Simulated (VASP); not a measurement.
# BiPO (P3m1) in VASP: further runs

The runs below take BiPO through single point, relaxation of cell and atoms, with PBE+D3(BJ).

Everything below comes from runs of VASP 6.6.1. Logs are shortened: lines on timing, memory, paths and dates and some standing lists are left out, and cuts for length are marked.

### Step 1. The cell of the first run

It takes space group P3m1 (No. 156, trigonal). Conventional cell: a = 3.424 Å, b = 3.424 Å, c = 5.815 Å, α = 90.00°, β = 90.00°, γ = 120.00°. Within 3.1 Å of Bi (site symmetry 3m) lie 3 O at 2.29 Å and 3 P at 3.03 Å. P (site symmetry 3m) has 6 Bi at 3.03 to 4.04 Å and 6 O at 3.08 to 3.98 Å and 6 P at 3.42 Å within 4.1 Å. O (site symmetry 3m) has 3 Bi at 2.29 Å and 3 P at 3.08 Å within 3.1 Å.

### Step 2. Single point, PBE+D3(BJ)

INCAR

```
SYSTEM = BiPO
PREC = Accurate
ENCUT = 520
EDIFF = 1E-7
ISMEAR = 0
SIGMA = 0.1
LREAL = .False.
LASPH = .True.
NELM = 100
ALGO = Normal
ISIF = 2
LWAVE = .False.
LCHARG = .False.
GGA = PE
IVDW = 12
NBANDS = 20
```

KPOINTS

```
regular mesh
0
Gamma
  15 15 8
  0 0 0
```

POSCAR

```
BiPO
1.0
    3.4236439988      0.0000000000      0.0000000000
   -1.7118219994      2.9649626765      0.0000000000
    0.0000000000      0.0000000000      5.8153806664
Bi P O
1 1 1
Direct
    0.6666666667      0.3333333333      0.6270208390
    0.0000000000      0.0000000000      0.0216098113
    0.3333333333      0.6666666667      0.4274246398
```

Potentials or basis: VASP PAW PBE potentials, release 64 (Bi_d, P, O).

Started as:

```console
cat potpaw_PBE.64/Bi_d/POTCAR potpaw_PBE.64/P/POTCAR potpaw_PBE.64/O/POTCAR > POTCAR
mpirun -np 1 vasp_std > vasp.out
```

OUTCAR:

```text
SYSTEM = BiPO
   PREC = Accurate
   ENCUT = 520
   EDIFF = 1E-7
   ISMEAR = 0
   LREAL = .False.
   LASPH = .True.
   NELM = 100
   ISIF = 2
   GGA = PE
   IVDW = 12
 IVDW          = 12

 ion  position               nearest neighbor table
   1  0.667  0.333  0.627-   3 2.29   3 2.29   3 2.29   2 3.03   2 3.03   2 3.03
   2  0.000  0.000  0.022-   1 3.03   1 3.03   1 3.03
   3  0.333  0.667  0.427-   1 2.29   1 2.29   1 2.29

  LATTYP: Found a hexagonal cell.
 ALAT       =     3.4236439988
 C/A-ratio  =     1.6985938574

  Lattice vectors:

 A1 = (   3.4236439988,   0.0000000000,   0.0000000000)
 A2 = (  -1.7118219994,   2.9649626765,   0.0000000000)
 A3 = (   0.0000000000,   0.0000000000,   5.8153806664)

Analysis of symmetry for initial positions (statically):
=====================================================================
 Subroutine PRICEL returns:
 Original cell was already a primitive cell.

 Routine SETGRP: Setting up the symmetry group for a
 hexagonal supercell.

 Subroutine GETGRP returns: Found  6 space group operations
 (whereof  6 operations were pure point group operations)
 out of a pool of 24 trial point group operations.

The static configuration has the point symmetry C_3v.

Analysis of symmetry for dynamics (positions and initial velocities):
=====================================================================
 Subroutine PRICEL returns:
 Original cell was already a primitive cell.

 Routine SETGRP: Setting up the symmetry group for a
 hexagonal supercell.

 Subroutine GETGRP returns: Found  6 space group operations
 (whereof  6 operations were pure point group operations)
 out of a pool of 24 trial point group operations.

The dynamic configuration has the point symmetry C_3v.

 Subroutine INISYM returns: Found  6 space group operations
 (whereof  6 operations are pure point group operations),
 and found     1 'primitive' translations

----------------------------------------------------------------------------------------

                                     Primitive cell

  volume of cell :      59.0318

  direct lattice vectors                    reciprocal lattice vectors
     3.423643999  0.000000000  0.000000000     0.292086444  0.168636187  0.000000000
    -1.711821999  2.964962676  0.000000000     0.000000000  0.337272374  0.000000000
     0.000000000  0.000000000  5.815380666     0.000000000  0.000000000  0.171957789

  length of vectors
[... 83 lines left out ...]
   NELM   =    100;   NELMIN=  2; NELMDL= -5     # of ELM steps
   EDIFF  = 0.1E-06   stopping-criterion for ELM
   LREAL  =      F    real-space projection
   EDIFFG = 0.1E-05   stopping-criterion for IOM
   NSW    =      0    number of steps for IOM
   IBRION =     -1    ionic relax: 0-MD 1-quasi-New 2-CG
   NFREE  =      0    steps in history (QN), initial steepest desc. (CG)
   ISIF   =      2    stress and relaxation
   ISYM   =      2    0-nonsym 1-usesym 2-fastsym
   POTIM  = 0.5000    time-step for ionic-motion
   TEBEG  =    0.0;   TEEND  =   0.0 temperature during run
   PSTRESS=    0.0 pullay stress
   NELECT =      26.0000    total number of electrons
   NUPDOWN=      -1.0000    fix difference up-down
   EMIN   =  10.00;   EMAX   =-10.00  energy-range for DOS
   EFERMI =   0.00;   METHOD = LEGACY
   ISMEAR =     0;   SIGMA  =   0.10  broadening in eV -4-tet -1-fermi 0-gaus
   EFERMI_NEDOS =   21; number of points for ismear=-14 and -15
   IALGO  =     38    algorithm
   IMIX   =      4    mixing-type and parameters
     AMIX     =   0.40;   BMIX     =  1.00
     AMIX_MAG =   1.60;   BMIX_MAG =  1.00
  volume/ion in A,a.u.               =      19.68       132.79
  Fermi-wavevector in a.u.,A,eV,Ry     =   1.245577  2.353799 21.108927  1.551462
  Thomas-Fermi vector in A             =   2.379793
   LORBIT       =      0    0 simple, 1 ext, 2 COOP (PROOUT), +10 PAW based schemes
   GGA     = PE    functional components
   LHFCALC =     F    Hartree Fock is set to
   AEXX    =    0.0000 exact exchange contribution
   IVDW    =    12    specifies the selected vdW correction
   LEPSILON=     F    determine dielectric tensor
   LRPA    =     F    only Hartree local field effects (RPA)
 non-spin polarized calculation
 Gauss-broadening in eV      SIGMA  =   0.10
  energy-cutoff  :      520.00
  volume of cell :       59.03
 maximum number of plane-waves:      1629
 NGX is ok and might be reduce to    28
   NGX = 13   NGY = 13   NGZ = 21

 number of electron      25.9999999 magnetization

 Free energy of the ion-electron system (eV)
  ---------------------------------------------------
  ext. energy  EPLUGINS =         0.00000000
  ---------------------------------------------------
  free energy    TOTEN  =       -13.65512968 eV

  energy without entropy =      -13.64310846  energy(sigma->0) =      -13.64911907

 E-fermi :   6.0255     XC(G=0): -10.1969

 val. band max:        6.0250558361   @ k =   0.1333   0.0000   0.3750
 cond. band min:       6.0288464884   @ k =   0.2000  -0.0000   0.1250
 fundamental gap:      0.0037906523
 Fermi energy:         6.0254842593

 k-point     1 :       0.0000    0.0000    0.0000
  band No.  band energies     occupation
      1     -17.0194      2.00000
      2     -17.0194      2.00000
      3     -17.0035      2.00000
      4     -16.8618      2.00000
      5     -16.8618      2.00000
      6     -12.8609      2.00000
[... 541 lines left out ...]
     19      15.9186      0.00000
     20      17.2374      0.00000

 [... further k-points ...]

------------------------ aborting loop because EDIFF is reached ----------------------------------------

 Edisp (eV)   -0.93239

 E8    (eV) :    -0.3949

  FORCE on cell =-STRESS in cart. coord.  units (eV):
  Direction    XX          YY          ZZ          XY          YZ          ZX
  --------------------------------------------------------------------------------------
  -------------------------------------------------------------------------------------
  Total       0.03393     0.03393     0.01711     0.00000     0.00000     0.00000
  in kB       0.92099     0.92099     0.46446     0.00000     0.00000     0.00000
  external pressure =        0.77 kB  Pullay stress =        0.00 kB

 VOLUME and BASIS-vectors are now :
 -----------------------------------------------------------------------------
  energy-cutoff  :      520.00
  volume of cell :       59.03
      direct lattice vectors                 reciprocal lattice vectors
     3.423643999  0.000000000  0.000000000     0.292086444  0.168636187  0.000000000
    -1.711821999  2.964962676  0.000000000     0.000000000  0.337272374  0.000000000
     0.000000000  0.000000000  5.815380666     0.000000000  0.000000000  0.171957789

 POSITION                                       TOTAL-FORCE (eV/Angst)
 -----------------------------------------------------------------------------------
      1.71182      0.98832      3.64636        -0.000000      0.000000      0.035209
      0.00000      0.00000      0.12567        -0.000000      0.000000      0.003238
     -0.00000      1.97664      2.48564         0.000000      0.000000     -0.038447
 -----------------------------------------------------------------------------------
    total drift:                                0.000000     -0.000000      0.000516

  FREE ENERGIE OF THE ION-ELECTRON SYSTEM (eV)
  ---------------------------------------------------
  free  energy   TOTEN  =       -14.5875172448 eV

  energy  without entropy=      -14.5754960324  energy(sigma->0) =      -14.58150664
```

stdout:

```text
POSCAR found type information on POSCAR BiP O
 POSCAR found :  3 types and       3 ions
 scaLAPACK will be used
 LDA part: xc-table for (Slater+PW92), standard interpolation
 POSCAR, INCAR and KPOINTS ok, starting setup
 FFT: planning ... GRIDC
 FFT: planning ... GRID_SOFT
 FFT: planning ... GRID
 WAVECAR not read
 entering main loop
```

It took 2.6 min on 1 thread of AMD EPYC 9R45 (Zen 5), shared host; peak memory 0.34 GiB.

What came out:

```yaml
Free_energy: -14.5875 eV
Pressure: 0.1 GPa
Largest_force: 0.038 eV/Å
Band_gap_on_the_k_mesh: zero (bands 13 and 14 overlap by 3.19 eV)
Dispersion_energy_per_atom: -0.311 eV
```

Forces on the atoms (eV/Å):
```
Bi   0.000  0.000  0.035
P    0.000  0.000  0.003
O    0.000  0.000 -0.038
```

Caveat: spin-orbit coupling is left out, which moves the levels of the heavy elements.

### Step 3. Relaxation of cell and atoms, PBE+D3(BJ)

This run uses another cell than the first one, of 18.90 Å³/atom.

INCAR

```
SYSTEM = BiPO
PREC = Accurate
ENCUT = 600
EDIFF = 1E-6
ISMEAR = 0
SIGMA = 0.1
LREAL = .False.
LASPH = .True.
NELM = 100
ALGO = Normal
ISIF = 3
LWAVE = .False.
LCHARG = .False.
GGA = PE
IVDW = 12
IBRION = 2
NSW = 100
EDIFFG = -0.01
```

KPOINTS

```
Automatic mesh
0
Gamma
  15 15 8
  0 0 0
```

POSCAR

```
BiPO
1.0
    3.4502185396      0.0000000000      0.0000000000
   -1.7251092698      2.9879769039      0.0000000000
    0.0000000000      0.0000000000      5.5003324188
Bi P O
1 1 1
Direct
    0.6666666667      0.3333333333      0.6324327586
    0.0000000000      0.0000000000      0.0289531650
    0.3333333333      0.6666666667      0.4146693665
```

Potentials or basis: VASP PAW PBE potentials, release 64 (Bi_d, P, O).

Started as:

```console
cat potpaw_PBE.64/Bi_d/POTCAR potpaw_PBE.64/P/POTCAR potpaw_PBE.64/O/POTCAR > POTCAR
mpirun -np 1 vasp_std > vasp.out
```

Run time: 21 min. Hardware: 1 thread of AMD EPYC 9R45 (Zen 5), shared host; peak memory 0.37 GiB.

Results (log left out):

```
Free energy                           : -14.5880 eV
Relaxed volume                        : 19.50 Å³/atom
Relaxed cell                          : a = 3.428 Å, b = 3.428 Å, c = 5.748 Å, α = 90.00°, β = 90.00°, γ = 120.00°
Space group after relaxing (to 0.1 Å) : P3m1 (No. 156)
Energy gained by relaxing             : 3.2 meV/atom
Ionic steps                           : 20
Pressure after relaxing               : 0.0 GPa
Largest force after relaxing          : 0.005 eV/Å
Band gap on the k mesh                : zero (bands 13 and 14 overlap by 3.19 eV)
Dispersion energy per atom            : -0.314 eV
```

Forces on the atoms (eV/Å):
```
Bi   0.000  0.000  0.005
P    0.000  0.000  0.000
O    0.000  0.000 -0.004
```

Stress tensor (GPa, compression positive):
```
-0.02  0.00  0.00
 0.00 -0.02  0.00
 0.00  0.00  0.08
```

Step by step:
```
step  energy change (eV)  largest force (eV/Å)  pressure (GPa)  volume (Å³)
   1              0.0000                0.1196            0.45        56.70
   2             -0.0027                0.1168           -0.10        57.14
   3             -0.0035                0.1136           -0.59        57.55
   4             -0.0052                0.0828           -0.38        57.51
   5             -0.0062                0.0679           -0.04        57.45
   6             -0.0062                0.0746            0.03        57.44
   7             -0.0066                0.0695            0.05        57.46
   8             -0.0074                0.0540            0.12        57.49
   9             -0.0083                0.0290            0.26        57.56
  10             -0.0087                0.0662           -0.11        57.89
  11             -0.0087                0.0686           -0.12        57.91
  12             -0.0090                0.0570           -0.09        58.03
  13             -0.0096                0.0225           -0.13        58.39
  14             -0.0096                0.0111           -0.08        58.52
  15             -0.0095                0.0133           -0.12        58.76
  16             -0.0096                0.0033           -0.13        58.60
  17             -0.0096                0.0061           -0.14        58.57
  18             -0.0096                0.0330            0.17        58.38
  19             -0.0097                0.0111            0.03        58.49
  20             -0.0097                0.0045            0.01        58.49
```

Final structure:
```xyz
3
Lattice="3.4278 0.0000 0.0000 -1.7139 2.9686 0.0000 0.0000 0.0000 5.7479" Properties=species:S:1:pos:R:3 pbc="T T T"
Bi    1.7139    0.9895    3.6085
P     3.4278    0.0000    0.1397
O     0.0000    1.9790    2.4368
```

Levels at points of the mesh, in eV from the Fermi level:
```csv
k point,band 11,band 12,band 13,band 14,band 15,band 16
"(0.00, 0.00, 0.00)",-2.41,-1.50,1.90,1.90,4.36,5.58
"(0.00, 0.00, 0.50)",-2.96,0.19,2.02,2.02,2.80,5.28
```

Caveat: spin-orbit coupling is left out, which moves the levels of the heavy elements.

### Step 4. Single point, PBE+D3(BJ)

This run uses another cell than the first one, of 16.42 Å³/atom.

INCAR

```
PREC = Accurate
ENCUT = 520
EDIFF = 1E-6
ISMEAR = 0
SIGMA = 0.1
LREAL = False
LASPH = True
NELM = 100
ALGO = Normal
ISIF = 2
LWAVE = False
LCHARG = False
GGA = PE
IVDW = 12
NBANDS = 20
```

KPOINTS

```
regular mesh
0
Gamma
  6 6 4
```

POSCAR

```
BiPO
1.0
    3.1899513900      0.0000000000      0.0000000000
   -1.5949757000      2.7625789400      0.0000000000
    0.0000000000      0.0000000000      5.5903647800
Bi P O
1 1 1
Direct
    0.6666666700      0.3333333300      0.6555452600
    0.0000000000      0.0000000000      0.0000000000
    0.3333333300      0.6666666700      0.4205100300
```

Started as:

```console
cat potpaw_PBE.64/Bi_d/POTCAR potpaw_PBE.64/P/POTCAR potpaw_PBE.64/O/POTCAR > POTCAR
mpirun -np 1 vasp_std > vasp.out
```

It took 13 s on 1 thread of AMD EPYC 9R45 (Zen 5), shared host; peak memory 0.15 GiB.

Results (log left out):

| Property | Result |
| --- | --- |
| Free energy | -13.9416 eV |
| Pressure | 19.6 GPa |
| Largest force | 1.953 eV/Å |
| Band gap on the k mesh | zero (bands 13 and 14 overlap by 3.20 eV) |
| Dispersion energy per atom | -0.372 eV |

Forces in eV/Å, atoms in the order of the input:
```
Bi   0.000  0.000 -1.308
P    0.000  0.000  1.953
O    0.000  0.000 -0.645
```

Stress tensor (GPa, compression positive):
```
22.28  0.00  0.00
 0.00 22.28  0.00
 0.00  0.00 14.30
```

Levels at points of the mesh, in eV from the Fermi level:
```
           k point  band 9  band 10  band 11  band 12  band 13  band 14  band 15  band 16  band 17  band 18
(0.00, 0.00, 0.00)   -2.96    -2.96    -2.07    -1.85     2.08     2.08     5.19     6.51     6.51     8.14
(0.50, 0.00, 0.00)   -6.34    -5.08    -3.99    -3.11    -0.03     0.29     2.76     4.53     4.78     5.20
(0.00, 0.00, 0.50)   -4.54    -2.96    -2.96     0.74     2.18     2.18     4.32     6.26     6.26     6.79
(0.50, 0.00, 0.50)   -7.08    -3.89    -3.74    -2.04    -1.34    -0.07     2.21     4.49     5.78     5.95
```

Caveat: the k points lie up to 0.38 Å⁻¹ apart, too coarse for converged energies and pressures of a metal; spin-orbit coupling is left out, which moves the levels of the heavy elements; forces of over 1 eV/Å act on the atoms, so gaps and moduli don't describe the material at rest.

### Step 5. Summary

| task | cell | k mesh | cutoff (eV) | gap on the mesh (eV) | pressure (GPa) | largest force (eV/Å) |
| --- | --- | --- | --- | --- | --- | --- |
| single point | a = 3.424, b = 3.424, c = 5.815 Å, angles 90.0, 90.0, 120.0°, 3 atoms, atomic positions A | 15 × 15 × 8 | 520 | none | 0.1 | 0.04 |
| relaxation of cell and atoms | relaxed from a = 3.450, b = 3.450, c = 5.500 Å, angles 90.0, 90.0, 120.0°, 3 atoms, atomic positions B | 15 × 15 × 8 | 600 | none | 0.0 | - |
| single point | a = 3.190, b = 3.190, c = 5.590 Å, angles 90.0, 90.0, 120.0°, 3 atoms, atomic positions C | 6 × 6 × 4 | 520 | none | 19.6 | 1.95 |

Alike in all rows: level PBE+D3(BJ); potentials or basis VASP PAW PBE potentials, release 64 (Bi_d, P, O); no spin polarisation; smearing gaussian 0.1 eV.

Caveats: some runs use coarse meshes; spin-orbit coupling is left out, which moves the levels of the heavy elements; forces of over 1 eV/Å act on the atoms, so gaps and moduli don't describe the material at rest (at least some runs).

Absolute energies hang on the potentials; compare differences alone.

The gap in the log of VASP goes by the Fermi energy; the results here count the filled bands.